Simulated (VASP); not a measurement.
# MoS2 in VASP: single point with PBEsol+D4

Aim: the single point of MoS2 with PBEsol+D4.

All numbers are computed with VASP 6.6.1; they aren't measurements. Logs are shortened: lines on timing, memory, paths and dates and some standing lists are left out, and cuts for length are marked.

## Step 1: The cell of the first run

The cell holds a slab with vacuum, 3 atoms: a = 3.125 Å, b = 3.125 Å, c = 24.520 Å, α = 90.00°, β = 90.00°, γ = 120.00°.

## Step 2: Single point, PBEsol+D4

File INCAR:

```
SYSTEM = MoS2
PREC = Accurate
ENCUT = 400
EDIFF = 1E-6
ISMEAR = 0
SIGMA = 0.04
LREAL = .FALSE.
LASPH = .TRUE.
NELM = 120
ALGO = Normal
ISIF = 2
LWAVE = .FALSE.
LCHARG = .TRUE.
LDIPOL = .TRUE.
IDIPOL = 3
DIPOL = 0.5 0.5 0.376
GGA = PS
IVDW = 13
LELF = .TRUE.
LVHAR = .TRUE.
LVACPOTAV = .TRUE.
NBANDS = 20
GGA_COMPAT = .FALSE.
NELMDL = -8
```

File KPOINTS:

```
Automatic mesh
0
G
  12 12 1
  0 0 0
```

File POSCAR:

```
MoS2
1.0
    3.1251710999      0.0000000000      0.0000000000
   -1.5625855500      2.7064775637      0.0000000000
    0.0000000000      0.0000000000     24.5200000000
S Mo
2 1
Direct
    0.6666666667      0.3333333333      0.3124344864
    0.6666666667      0.3333333333      0.4397625735
    0.3333333333      0.6666666667      0.3760811047
```

Potentials or basis: VASP PAW PBE potentials, release 64 (S, Mo_sv).

On the command line:

```console
> cat potpaw_PBE.64/S/POTCAR potpaw_PBE.64/Mo_sv/POTCAR > POTCAR
> mpirun -np 1 vasp_std > vasp.out
```

OUTCAR:

```text
SYSTEM = MoS2
   PREC = Accurate
   ENCUT = 400
   EDIFF = 1E-6
   ISMEAR = 0
   LREAL = .FALSE.
   LASPH = .TRUE.
   NELM = 120
   ISIF = 2
   GGA = PS
   IVDW = 13
   NELMDL = -8

 ion  position               nearest neighbor table
   1  0.667  0.333  0.312-   3 2.39   3 2.39   3 2.39
   2  0.667  0.333  0.440-   3 2.39   3 2.39   3 2.39
   3  0.333  0.667  0.376-   1 2.39   1 2.39   1 2.39   2 2.39   2 2.39   2 2.39

  LATTYP: Found a hexagonal cell.
 ALAT       =     3.1251710999
 C/A-ratio  =     7.8459704177

  Lattice vectors:

 A1 = (   3.1251710999,   0.0000000000,   0.0000000000)
 A2 = (  -1.5625855500,   2.7064775637,   0.0000000000)
 A3 = (   0.0000000000,   0.0000000000,  24.5200000000)

Analysis of symmetry for initial positions (statically):
=====================================================================
 Subroutine PRICEL returns:
 Original cell was already a primitive cell.

 Routine SETGRP: Setting up the symmetry group for a
 hexagonal supercell.

 Subroutine GETGRP returns: Found  6 space group operations
 (whereof  6 operations were pure point group operations)
 out of a pool of 24 trial point group operations.

The static configuration has the point symmetry C_3v.

Analysis of symmetry for dynamics (positions and initial velocities):
=====================================================================
 Subroutine PRICEL returns:
 Original cell was already a primitive cell.

 Routine SETGRP: Setting up the symmetry group for a
 hexagonal supercell.

 Subroutine GETGRP returns: Found  6 space group operations
 (whereof  6 operations were pure point group operations)
 out of a pool of 24 trial point group operations.

The dynamic configuration has the point symmetry C_3v.

 Subroutine INISYM returns: Found  6 space group operations
 (whereof  6 operations are pure point group operations),
 and found     1 'primitive' translations

----------------------------------------------------------------------------------------

                                     Primitive cell

  volume of cell :     207.3952

  direct lattice vectors                    reciprocal lattice vectors
     3.125171100  0.000000000  0.000000000     0.319982480  0.184741971  0.000000000
    -1.562585550  2.706477564  0.000000000     0.000000000  0.369483942  0.000000000
     0.000000000  0.000000000 24.520000000     0.000000000  0.000000000  0.040783034

  length of vectors
     3.125171100  3.125171100 24.520000000     0.369483942  0.369483942  0.040783034

  position of ions in fractional coordinates (direct lattice)
     0.666666667  0.333333333  0.312434486
     0.666666667  0.333333333  0.439762573
     0.333333333  0.666666667  0.376081105

  ion indices of the primitive-cell ions
   primitive index   ion index
                 1           1
                 2           2
                 3           3

----------------------------------------------------------------------------------------

 KPOINTS: Automatic mesh

Automatic generation of k-mesh.
 Grid dimensions read from file:
 generate k-points for:   12   12    1

 Generating k-lattice:

  Cartesian coordinates                     Fractional coordinates (reciprocal lattice)
     0.026665207  0.015395164  0.000000000     0.083333333  0.000000000  0.000000000
     0.000000000  0.030790329  0.000000000     0.000000000  0.083333333  0.000000000
     0.000000000  0.000000000  0.040783034     0.000000000  0.000000000  1.000000000

  Length of vectors
     0.030790329  0.030790329  0.040783034

  Shift w.r.t. Gamma in fractional coordinates (k-lattice)
     0.000000000  0.000000000  0.000000000

 Subroutine IBZKPT returns following result:
 ===========================================

 Found     19 irreducible k-points:

 Following reciprocal coordinates:
            Coordinates               Weight
  0.000000  0.000000  0.000000      1.000000
  0.083333  0.000000  0.000000      6.000000
  0.166667  0.000000  0.000000      6.000000
  0.250000  0.000000  0.000000      6.000000
  0.333333 -0.000000  0.000000      6.000000
  0.416667 -0.000000  0.000000      6.000000
[... 11 lines left out ...]
  0.333333  0.250000  0.000000     12.000000
  0.333333  0.333333  0.000000      2.000000
   k-points           NKPTS =     19   k-points in BZ     NKDIM =     19   number of bands    NBANDS=     20
   number of dos      NEDOS =    301   number of ions     NIONS =      3
   total plane-waves  NPLWV =  64000
   dimension x,y,z NGX =    20 NGY =   20 NGZ =  160
   dimension x,y,z NGXF=    40 NGYF=   40 NGZF=  320
   ions per type =               2   1
   NGX,Y,Z   is equivalent  to a cutoff of  10.64, 10.64, 10.85 a.u.
   NGXF,Y,Z  is equivalent  to a cutoff of  21.28, 21.28, 21.70 a.u.
 SYSTEM =  MoS2
   PREC   = accura    normal or accurate (medium, high low for compatibility)
   ISTART =      0    job   : 0-new  1-cont  2-samecut
   ICHARG =      2    charge: 1-file 2-atom 10-const
   ISPIN  =      1    spin polarized calculation?
   LNONCOLLINEAR =      F non collinear calculations
   LSORBIT =      F    spin-orbit coupling
   LASPH  =      T    aspherical Exc in radial PAW
   ENCUT  =  400.0 eV  29.40 Ry    5.42 a.u.   5.10  5.10 39.99*2*pi/ulx,y,z
   NELM   =    120;   NELMIN=  2; NELMDL= -8     # of ELM steps
   EDIFF  = 0.1E-05   stopping-criterion for ELM
   LREAL  =      F    real-space projection
   EDIFFG = 0.1E-04   stopping-criterion for IOM
   NSW    =      0    number of steps for IOM
   IBRION =     -1    ionic relax: 0-MD 1-quasi-New 2-CG
   NFREE  =      0    steps in history (QN), initial steepest desc. (CG)
   ISIF   =      2    stress and relaxation
   ISYM   =      2    0-nonsym 1-usesym 2-fastsym
   POTIM  = 0.5000    time-step for ionic-motion
   TEBEG  =    0.0;   TEEND  =   0.0 temperature during run
   PSTRESS=    0.0 pullay stress
   NELECT =      26.0000    total number of electrons
   NUPDOWN=      -1.0000    fix difference up-down
   EMIN   =  10.00;   EMAX   =-10.00  energy-range for DOS
   EFERMI =   0.00;   METHOD = LEGACY
   ISMEAR =     0;   SIGMA  =   0.04  broadening in eV -4-tet -1-fermi 0-gaus
   EFERMI_NEDOS =   21; number of points for ismear=-14 and -15
   IALGO  =     38    algorithm
   IMIX   =      4    mixing-type and parameters
     AMIX     =   0.40;   BMIX     =  1.00
     AMIX_MAG =   1.60;   BMIX_MAG =  1.00
  volume/ion in A,a.u.               =      69.13       466.52
  Fermi-wavevector in a.u.,A,eV,Ry     =   0.819344  1.548336  9.133930  0.671325
  Thomas-Fermi vector in A             =   1.930132
   LORBIT       =      0    0 simple, 1 ext, 2 COOP (PROOUT), +10 PAW based schemes
   GGA     = PS    functional components
   LHFCALC =     F    Hartree Fock is set to
   AEXX    =    0.0000 exact exchange contribution
   IVDW    =    13    specifies the selected vdW correction
   LEPSILON=     F    determine dielectric tensor
   LRPA    =     F    only Hartree local field effects (RPA)
 non-spin polarized calculation
 Gauss-broadening in eV      SIGMA  =   0.04
  energy-cutoff  :      400.00
  volume of cell :      207.40
 maximum number of plane-waves:      3795
   NGX = 11   NGY = 11   NGZ = 79

 dipolmoment           0.000000      0.000000      0.000009 electrons x Angstroem

 number of electron      26.0000004 magnetization

 dipolmoment           0.000000      0.000000     -0.000032 electrons x Angstroem

 Free energy of the ion-electron system (eV)
  ---------------------------------------------------
  ext. energy  EPLUGINS =         0.00000000
  ---------------------------------------------------
  free energy    TOTEN  =       -23.42036091 eV

  energy without entropy =      -23.42036091  energy(sigma->0) =      -23.42036091

 E-fermi :  -2.3189     XC(G=0):  -3.1892

 val. band max:       -2.6512882902   @ k =   0.3333   0.3333   0.0000
 cond. band min:      -0.7841164450   @ k =   0.3333   0.3333   0.0000
 fundamental gap:      1.8671718452
 Fermi energy:        -2.3189043069

 k-point     1 :       0.0000    0.0000    0.0000
  band No.  band energies     occupation
      1     -63.3336      2.00000
      2     -37.5612      2.00000
      3     -37.2763      2.00000
      4     -37.2763      2.00000
      5     -16.9296      2.00000
      6     -15.5669      2.00000
[... 12 lines left out ...]
     19       2.9830      0.00000
     20       3.4438      0.00000

 k-point     2 :       0.0833    0.0000    0.0000
  band No.  band energies     occupation
      1     -63.3304      2.00000
      2     -37.5550      2.00000
      3     -37.3076      2.00000
      4     -37.2833      2.00000
      5     -16.8174      2.00000
      6     -15.5207      2.00000
[... 12 lines left out ...]
     19       3.1242      0.00000
     20       3.6089      0.00000

 k-point     3 :       0.1667    0.0000    0.0000
  band No.  band energies     occupation
      1     -63.3215      2.00000
      2     -37.5379      2.00000
      3     -37.3928      2.00000
      4     -37.3027      2.00000
      5     -16.4980      2.00000
      6     -15.3892      2.00000
[... 12 lines left out ...]
     19       3.5371      0.00000
     20       4.0377      0.00000

 k-point     4 :       0.2500    0.0000    0.0000
  band No.  band energies     occupation
      1     -63.3094      2.00000
      2     -37.5146      2.00000
      3     -37.5077      2.00000
      4     -37.3289      2.00000
      5     -16.0229      2.00000
      6     -15.1954      2.00000
[... 12 lines left out ...]
     19       4.1808      0.00000
     20       4.7138      0.00000

 k-point     5 :       0.3333   -0.0000    0.0000
  band No.  band energies     occupation
      1     -63.2972      2.00000
      2     -37.6204      2.00000
      3     -37.4911      2.00000
      4     -37.3550      2.00000
      5     -15.4847      2.00000
      6     -14.9811      2.00000
[... 12 lines left out ...]
     19       4.8648      0.00000
     20       5.3523      0.00000

 k-point     6 :       0.4167   -0.0000    0.0000
  band No.  band energies     occupation
      1     -63.2883      2.00000
      2     -37.7016      2.00000
      3     -37.4739      2.00000
      4     -37.3741      2.00000
      5     -15.0303      2.00000
      6     -14.8076      2.00000
[... 12 lines left out ...]
     19       5.1191      0.00000
     20       5.4065      0.00000

 k-point     7 :       0.5000    0.0000    0.0000
  band No.  band energies     occupation
      1     -63.2850      2.00000
      2     -37.7311      2.00000
      3     -37.4676      2.00000
      4     -37.3811      2.00000
      5     -14.8457      2.00000
      6     -14.7398      2.00000
[... 12 lines left out ...]
     19       5.2371      0.00000
     20       5.7173      0.00000
[... 162 lines left out ...]
 k-point    15 :       0.3333    0.1667    0.0000
  band No.  band energies     occupation
      1     -63.2850      2.00000
      2     -37.6745      2.00000
      3     -37.4677      2.00000
      4     -37.4406      2.00000
      5     -14.8707      2.00000
      6     -14.7191      2.00000
[... 12 lines left out ...]
     19       6.0778      0.00000
     20       6.1018      0.00000

 k-point    16 :       0.4167    0.1667    0.0000
  band No.  band energies     occupation
      1     -63.2822      2.00000
      2     -37.6941      2.00000
      3     -37.4621      2.00000
      4     -37.4529      2.00000
      5     -14.7088      2.00000
      6     -14.6535      2.00000
[... 12 lines left out ...]
     19       6.6144      0.00000
     20       6.6272      0.00000

 k-point    17 :       0.2500    0.2500    0.0000
  band No.  band energies     occupation
      1     -63.2850      2.00000
      2     -37.6477      2.00000
      3     -37.4684      2.00000
      4     -37.4676      2.00000
      5     -14.8788      2.00000
      6     -14.7121      2.00000
[... 12 lines left out ...]
     19       5.8329      0.00000
     20       6.1169      0.00000

 k-point    18 :       0.3333    0.2500    0.0000
  band No.  band energies     occupation
      1     -63.2806      2.00000
      2     -37.6532      2.00000
      3     -37.5139      2.00000
      4     -37.4591      2.00000
      5     -14.6298      2.00000
      6     -14.6004      2.00000
[... 12 lines left out ...]
     19       5.6650      0.00000
     20       6.7392      0.00000

 k-point    19 :       0.3333    0.3333    0.0000
  band No.  band energies     occupation
      1     -63.2789      2.00000
      2     -37.6190      2.00000
      3     -37.5673      2.00000
      4     -37.4559      2.00000
      5     -14.5530      2.00000
      6     -14.5398      2.00000
[... 12 lines left out ...]
     19       4.9766      0.00000
     20       7.0308      0.00000

------------------------ aborting loop because EDIFF is reached ----------------------------------------

  DFT-D4 for vdW energy calculation

  Edisp (eV):   -0.51453

  FORCE on cell =-STRESS in cart. coord.  units (eV):
  Direction    XX          YY          ZZ          XY          YZ          ZX
  --------------------------------------------------------------------------------------
  -------------------------------------------------------------------------------------
  Total      -0.08347    -0.08347    -0.08802     0.00000     0.00000     0.00000
  in kB      -0.64481    -0.64481    -0.67994     0.00000     0.00000     0.00000
  external pressure =       -0.66 kB  Pullay stress =        0.00 kB

 VOLUME and BASIS-vectors are now :
 -----------------------------------------------------------------------------
  energy-cutoff  :      400.00
  volume of cell :      207.40
      direct lattice vectors                 reciprocal lattice vectors
     3.125171100  0.000000000  0.000000000     0.319982480  0.184741971  0.000000000
    -1.562585550  2.706477564  0.000000000     0.000000000  0.369483942  0.000000000
     0.000000000  0.000000000 24.520000000     0.000000000  0.000000000  0.040783034

 POSITION                                       TOTAL-FORCE (eV/Angst)
 -----------------------------------------------------------------------------------
      1.56259      0.90216      7.66089        -0.000000     -0.000000     -0.012314
      1.56259      0.90216     10.78298         0.000000      0.000000     -0.001100
     -0.00000      1.80432      9.22151         0.000000      0.000000      0.013414
 -----------------------------------------------------------------------------------
    total drift:                                0.000001     -0.000000      0.000228

  FREE ENERGIE OF THE ION-ELECTRON SYSTEM (eV)
  ---------------------------------------------------
  free  energy   TOTEN  =       -23.9348872216 eV

  energy  without entropy=      -23.9348872216  energy(sigma->0) =      -23.93488722

 vacuum level on the upper side and lower side of the slab         3.269         3.270
```

Wall time 100 s (1 thread of Intel Xeon 8259CL, shared host); peak memory 0.23 GiB.

What came out:

```
Free energy                : -23.9349 eV
Largest force              : 0.013 eV/Å
Band gap on the k mesh     : 1.87 eV
Dispersion energy per atom : -0.172 eV
```

Forces on the atoms (eV/Å):
```
S    0.000  0.000 -0.012
S    0.000  0.000 -0.001
Mo   0.000  0.000  0.013
```

Caveat: the PAW data sets were made with another functional, which shifts forces and pressure a little.
